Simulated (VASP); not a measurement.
# Ag (P6_3/mmc) in VASP: single point with PBEsol

Aim: the single point of Ag with PBEsol.

All numbers are computed with VASP 6.6.1; they aren't measurements. Logs are shortened: lines on timing, memory, paths and dates and some standing lists are left out, and cuts for length are marked.

### Step 1. The cell of the first run

Symmetry: P6_3/mmc, No. 194, hexagonal system. The conventional cell has a = 2.930 Å, b = 2.930 Å, c = 4.790 Å, α = 90.00°, β = 90.00°, γ = 120.00°. Within 3.9 Å of Ag (site symmetry -6m2) lie 12 Ag at 2.93 Å.

This isn't the form of Ag at room conditions, which is fcc.

### Step 2. Single point, PBEsol

INCAR reads:

```
SYSTEM = Ag
ALGO     = Normal         ! electronic algorithm
EDIFF    = 1E-6           ! SCF threshold, eV
ENCUT    = 500            ! plane-wave cutoff, eV
GGA      = PS             ! functional
GGA_COMPAT= .False.      
ISIF     = 2              ! what is computed and relaxed
ISMEAR   = 0              ! smearing method
LASPH    = .True.         ! aspherical terms in the spheres
LCHARG   = .False.        ! write CHGCAR
LREAL    = .False.        ! projectors in reciprocal space
LWAVE    = .False.        ! write WAVECAR
NBANDS   = 18             ! bands
NELM     = 120            ! most SCF steps
PREC     = Accurate       ! precision mode
SIGMA    = 0.1            ! smearing width, eV
```

KPOINTS reads:

```
k-points
0
Gamma
  6 6 4
  0 0 0
```

POSCAR reads:

```
Ag
1.0
    2.9299980804      0.0000000000      0.0000000000
   -1.4649990402      2.5374527707      0.0000000000
    0.0000000000      0.0000000000      4.7900000000
Ag
2
Direct
    0.3333333333      0.6666666667      0.2500000000
    0.6666666667      0.3333333333      0.7500000000
```

Potentials or basis: VASP PAW PBE potentials, release 64 (Ag).

Launch:

```sh
> cat potpaw_PBE.64/Ag/POTCAR > POTCAR
> mpirun -np 1 vasp_std > vasp.out
```

OUTCAR:

```text
SYSTEM = Ag
   EDIFF = 1E-6
   ENCUT = 500
   GGA = PS
   ISIF = 2
   ISMEAR = 0
   LASPH = .True.
   LREAL = .False.
   NELM = 120
   PREC = Accurate

 ion  position               nearest neighbor table
   1  0.333  0.667  0.250-   2 2.93   2 2.93   2 2.93   2 2.93   2 2.93   2 2.93
   2  0.667  0.333  0.750-   1 2.93   1 2.93   1 2.93   1 2.93   1 2.93   1 2.93

  LATTYP: Found a hexagonal cell.
 ALAT       =     2.9299980804
 C/A-ratio  =     1.6348133577

  Lattice vectors:

 A1 = (   2.9299980804,   0.0000000000,   0.0000000000)
 A2 = (  -1.4649990402,   2.5374527707,   0.0000000000)
 A3 = (   0.0000000000,   0.0000000000,   4.7900000000)

Analysis of symmetry for initial positions (statically):
=====================================================================
 Subroutine PRICEL returns:
 Original cell was already a primitive cell.

 Routine SETGRP: Setting up the symmetry group for a
 hexagonal supercell.

 Subroutine GETGRP returns: Found 24 space group operations
 (whereof 12 operations were pure point group operations)
 out of a pool of 24 trial point group operations.

The static configuration has the point symmetry D_3d.
 The point group associated with its full space group is D_6h.

Analysis of symmetry for dynamics (positions and initial velocities):
=====================================================================
 Subroutine PRICEL returns:
 Original cell was already a primitive cell.

 Routine SETGRP: Setting up the symmetry group for a
 hexagonal supercell.

 Subroutine GETGRP returns: Found 24 space group operations
 (whereof 12 operations were pure point group operations)
 out of a pool of 24 trial point group operations.

The dynamic configuration has the point symmetry D_3d.
 The point group associated with its full space group is D_6h.

 Subroutine INISYM returns: Found 24 space group operations
 (whereof 12 operations are pure point group operations),
 and found     1 'primitive' translations

----------------------------------------------------------------------------------------

                                     Primitive cell

  volume of cell :      35.6124

  direct lattice vectors                    reciprocal lattice vectors
     2.929998080  0.000000000  0.000000000     0.341297152  0.197048003  0.000000000
    -1.464999040  2.537452771  0.000000000     0.000000000  0.394096005  0.000000000
     0.000000000  0.000000000  4.790000000     0.000000000  0.000000000  0.208768267

  length of vectors
     2.929998080  2.929998080  4.790000000     0.394096005  0.394096005  0.208768267

  position of ions in fractional coordinates (direct lattice)
     0.333333333  0.666666667  0.250000000
     0.666666667  0.333333333  0.750000000

  ion indices of the primitive-cell ions
   primitive index   ion index
                 1           1
                 2           2

----------------------------------------------------------------------------------------

 KPOINTS: k-points

Automatic generation of k-mesh.
 Grid dimensions read from file:
 generate k-points for:    6    6    4

 Generating k-lattice:

  Cartesian coordinates                     Fractional coordinates (reciprocal lattice)
     0.056882859  0.032841334  0.000000000     0.166666667  0.000000000  0.000000000
     0.000000000  0.065682668  0.000000000     0.000000000  0.166666667  0.000000000
     0.000000000  0.000000000  0.052192067     0.000000000  0.000000000  0.250000000

  Length of vectors
     0.065682668  0.065682668  0.052192067

  Shift w.r.t. Gamma in fractional coordinates (k-lattice)
     0.000000000  0.000000000  0.000000000

 Subroutine IBZKPT returns following result:
 ===========================================

 Found     21 irreducible k-points:

 Following reciprocal coordinates:
            Coordinates               Weight
  0.000000  0.000000  0.000000      1.000000
  0.166667 -0.000000  0.000000      6.000000
  0.333333  0.000000  0.000000      6.000000
  0.500000  0.000000  0.000000      3.000000
  0.166667  0.166667  0.000000      6.000000
  0.333333  0.166667  0.000000     12.000000
[... 13 lines left out ...]
  0.333333  0.166667  0.500000     12.000000
  0.333333  0.333333  0.500000      2.000000
   k-points           NKPTS =     21   k-points in BZ     NKDIM =     21   number of bands    NBANDS=     18
   number of dos      NEDOS =    301   number of ions     NIONS =      2
   total plane-waves  NPLWV =  20736
   dimension x,y,z NGX =    24 NGY =   24 NGZ =   36
   dimension x,y,z NGXF=    48 NGYF=   48 NGZF=   72
   ions per type =               2
   NGX,Y,Z   is equivalent  to a cutoff of  13.62, 13.62, 12.49 a.u.
   NGXF,Y,Z  is equivalent  to a cutoff of  27.23, 27.23, 24.99 a.u.
 SYSTEM =  Ag
   PREC   = accura    normal or accurate (medium, high low for compatibility)
   ISTART =      0    job   : 0-new  1-cont  2-samecut
   ICHARG =      2    charge: 1-file 2-atom 10-const
   ISPIN  =      1    spin polarized calculation?
   LNONCOLLINEAR =      F non collinear calculations
   LSORBIT =      F    spin-orbit coupling
   LASPH  =      T    aspherical Exc in radial PAW
   ENCUT  =  500.0 eV  36.75 Ry    6.06 a.u.   5.34  5.34  8.73*2*pi/ulx,y,z
   NELM   =    120;   NELMIN=  2; NELMDL= -5     # of ELM steps
   EDIFF  = 0.1E-05   stopping-criterion for ELM
   LREAL  =      F    real-space projection
   EDIFFG = 0.1E-04   stopping-criterion for IOM
   NSW    =      0    number of steps for IOM
   IBRION =     -1    ionic relax: 0-MD 1-quasi-New 2-CG
   NFREE  =      0    steps in history (QN), initial steepest desc. (CG)
   ISIF   =      2    stress and relaxation
   ISYM   =      2    0-nonsym 1-usesym 2-fastsym
   POTIM  = 0.5000    time-step for ionic-motion
   TEBEG  =    0.0;   TEEND  =   0.0 temperature during run
   PSTRESS=    0.0 pullay stress
   NELECT =      22.0000    total number of electrons
   NUPDOWN=      -1.0000    fix difference up-down
   EMIN   =  10.00;   EMAX   =-10.00  energy-range for DOS
   EFERMI =   0.00;   METHOD = LEGACY
   ISMEAR =     0;   SIGMA  =   0.10  broadening in eV -4-tet -1-fermi 0-gaus
   EFERMI_NEDOS =   21; number of points for ismear=-14 and -15
   IALGO  =     38    algorithm
   IMIX   =      4    mixing-type and parameters
     AMIX     =   0.40;   BMIX     =  1.00
     AMIX_MAG =   1.60;   BMIX_MAG =  1.00
  volume/ion in A,a.u.               =      17.81       120.16
  Fermi-wavevector in a.u.,A,eV,Ry     =   1.394276  2.634800 26.449806  1.944006
  Thomas-Fermi vector in A             =   2.517841
   LORBIT       =      0    0 simple, 1 ext, 2 COOP (PROOUT), +10 PAW based schemes
   GGA     = PS    functional components
   LHFCALC =     F    Hartree Fock is set to
   AEXX    =    0.0000 exact exchange contribution
   IVDW    =     0    specifies the selected vdW correction
   LEPSILON=     F    determine dielectric tensor
   LRPA    =     F    only Hartree local field effects (RPA)
 non-spin polarized calculation
 Gauss-broadening in eV      SIGMA  =   0.10
  energy-cutoff  :      500.00
  volume of cell :       35.61
 maximum number of plane-waves:       917
 NGX is ok and might be reduce to    24

 number of electron      22.0000005 magnetization

 Free energy of the ion-electron system (eV)
  ---------------------------------------------------
  ext. energy  EPLUGINS =         0.00000000
  ---------------------------------------------------
  free energy    TOTEN  =        -6.51854680 eV

  energy without entropy =       -6.51492338  energy(sigma->0) =       -6.51673509

 E-fermi :   7.5087     XC(G=0): -12.1515

 val. band max:        7.4108838051   @ k =   0.3333   0.1667   0.2500
 cond. band min:       7.7422355579   @ k =   0.5000   0.0000   0.0000
 fundamental gap:      0.3313517528
 Fermi energy:         7.5086711530

 k-point     1 :       0.0000    0.0000    0.0000
  band No.  band energies     occupation
      1       0.1299      2.00000
      2       1.5255      2.00000
      3       3.0280      2.00000
      4       3.1338      2.00000
      5       3.1338      2.00000
      6       3.3556      2.00000
[... 10 lines left out ...]
     17      25.3714      0.00000
     18      25.3714      0.00000

 k-point     2 :       0.1667   -0.0000    0.0000
  band No.  band energies     occupation
      1       0.8325      2.00000
      2       1.8746      2.00000
      3       2.7909      2.00000
      4       3.2027      2.00000
      5       3.2472      2.00000
      6       3.4853      2.00000
[... 10 lines left out ...]
     17      24.9540      0.00000
     18      25.4974      0.00000

 k-point     3 :       0.3333    0.0000    0.0000
  band No.  band energies     occupation
      1       1.7819      2.00000
      2       1.9244      2.00000
      3       2.3075      2.00000
      4       3.1747      2.00000
      5       3.2956      2.00000
      6       3.3512      2.00000
[... 10 lines left out ...]
     17      20.6523      0.00000
     18      24.1189      0.00000

 k-point     4 :       0.5000    0.0000    0.0000
  band No.  band energies     occupation
      1       1.6104      2.00000
      2       1.9185      2.00000
      3       1.9384      2.00000
      4       3.0386      2.00000
      5       3.3440      2.00000
      6       3.5284      2.00000
[... 10 lines left out ...]
     17      18.0436      0.00000
     18      23.2635      0.00000

 k-point     5 :       0.1667    0.1667    0.0000
  band No.  band energies     occupation
      1       1.8914      2.00000
      2       2.2429      2.00000
      3       2.5293      2.00000
      4       2.5925      2.00000
      5       3.1056      2.00000
      6       3.2328      2.00000
[... 10 lines left out ...]
     17      23.3803      0.00000
     18      23.8030      0.00000

 k-point     6 :       0.3333    0.1667    0.0000
  band No.  band energies     occupation
      1       2.0100      2.00000
      2       2.0475      2.00000
      3       2.2349      2.00000
      4       2.9756      2.00000
      5       3.2702      2.00000
      6       3.3476      2.00000
[... 10 lines left out ...]
     17      19.0631      0.00000
     18      21.7062      0.00000

 k-point     7 :       0.3333    0.3333    0.0000
  band No.  band energies     occupation
      1       1.9843      2.00000
      2       2.4915      2.00000
      3       2.4915      2.00000
      4       2.8528      2.00000
      5       3.0609      2.00000
      6       3.0609      2.00000
[... 10 lines left out ...]
     17      17.9524      0.00000
     18      17.9524      0.00000

 k-point     8 :       0.0000    0.0000    0.2500
  band No.  band energies     occupation
      1       0.5855      2.00000
      2       1.6030      2.00000
      3       2.9560      2.00000
      4       3.0551      2.00000
      5       3.0551      2.00000
      6       3.2473      2.00000
[... 10 lines left out ...]
     17      25.5149      0.00000
     18      25.5149      0.00000
[... 166 lines left out ...]
     17      24.3007      0.00000
     18      24.3039      0.00000

 k-point    17 :       0.3333    0.0000    0.5000
  band No.  band energies     occupation
      1       1.8733      2.00000
      2       1.8733      2.00000
      3       2.4427      2.00000
      4       2.4427      2.00000
      5       3.7821      2.00000
      6       3.7821      2.00000
[... 10 lines left out ...]
     17      21.9740      0.00000
     18      21.9740      0.00000

 k-point    18 :       0.5000    0.0000    0.5000
  band No.  band energies     occupation
      1       1.6548      2.00000
      2       1.6548      2.00000
      3       2.2724      2.00000
      4       2.2724      2.00000
      5       3.8175      2.00000
      6       3.8175      2.00000
[... 10 lines left out ...]
     17      21.4585      0.00000
     18      21.4585      0.00000

 k-point    19 :       0.1667    0.1667    0.5000
  band No.  band energies     occupation
      1       2.1755      2.00000
      2       2.1755      2.00000
      3       2.8417      2.00000
      4       2.8417      2.00000
      5       2.9311      2.00000
      6       2.9311      2.00000
[... 10 lines left out ...]
     17      20.1274      0.00000
     18      20.1274      0.00000

 k-point    20 :       0.3333    0.1667    0.5000
  band No.  band energies     occupation
      1       1.9686      2.00000
      2       1.9686      2.00000
      3       2.5372      2.00000
      4       2.5372      2.00000
      5       3.4759      2.00000
      6       3.4759      2.00000
[... 10 lines left out ...]
     17      21.7726      0.00000
     18      21.7726      0.00000

 k-point    21 :       0.3333    0.3333    0.5000
  band No.  band energies     occupation
      1       2.2830      2.00000
      2       2.2830      2.00000
      3       2.6812      2.00000
      4       2.6812      2.00000
      5       3.2038      2.00000
      6       3.2038      2.00000
[... 10 lines left out ...]
     17      23.7807      0.00000
     18      23.7807      0.00000

------------------------ aborting loop because EDIFF is reached ----------------------------------------

  FORCE on cell =-STRESS in cart. coord.  units (eV):
  Direction    XX          YY          ZZ          XY          YZ          ZX
  --------------------------------------------------------------------------------------
  -------------------------------------------------------------------------------------
  Total       -1.0721052     -1.0721052     -1.7132389      0.0000000      0.0000000      0.0000000
  in kB      -48.2333215    -48.2333215    -77.0775118      0.0000000      0.0000000      0.0000000
  external PRESSURE =     -57.8480516 kB  Pullay stress =       0.0000000 kB

 VOLUME and BASIS-vectors are now :
 -----------------------------------------------------------------------------
  energy-cutoff  :      500.00
  volume of cell :       35.61
      direct lattice vectors                 reciprocal lattice vectors
     2.929998080  0.000000000  0.000000000     0.341297152  0.197048003  0.000000000
    -1.464999040  2.537452771  0.000000000     0.000000000  0.394096005  0.000000000
     0.000000000  0.000000000  4.790000000     0.000000000  0.000000000  0.208768267

 POSITION                                       TOTAL-FORCE (eV/Angst)
 -----------------------------------------------------------------------------------
     -0.00000      1.69164      1.19750        -0.000000     -0.000000      0.000000
      1.46500      0.84582      3.59250         0.000000      0.000000      0.000000
 -----------------------------------------------------------------------------------
    total drift:                               -0.000000      0.000000     -0.000000

  FREE ENERGIE OF THE ION-ELECTRON SYSTEM (eV)
  ---------------------------------------------------
  free  energy   TOTEN  =        -6.5185468008 eV

  energy  without entropy=       -6.5149233784  energy(sigma->0) =       -6.51673509
```

Run time: 15 s. Hardware: 1 thread of Intel Xeon 8481C, shared host; peak memory 0.15 GiB.

Results:

| Quantity | Value |
| --- | --- |
| Free energy | -6.5185 eV |
| Pressure | -5.8 GPa |
| Band gap on the k mesh | zero (bands 11 and 12 overlap by 7.26 eV) |

Stress tensor (GPa, compression positive):
```
-4.82  0.00  0.00
 0.00 -4.82  0.00
 0.00  0.00 -7.71
```

Caveat: the k points lie up to 0.41 Å⁻¹ apart, too coarse for converged energies and pressures of a metal; the PAW data sets were made with another functional, which shifts forces and pressure a little.

The gap in the log of VASP goes by the Fermi energy; the results here count the filled bands.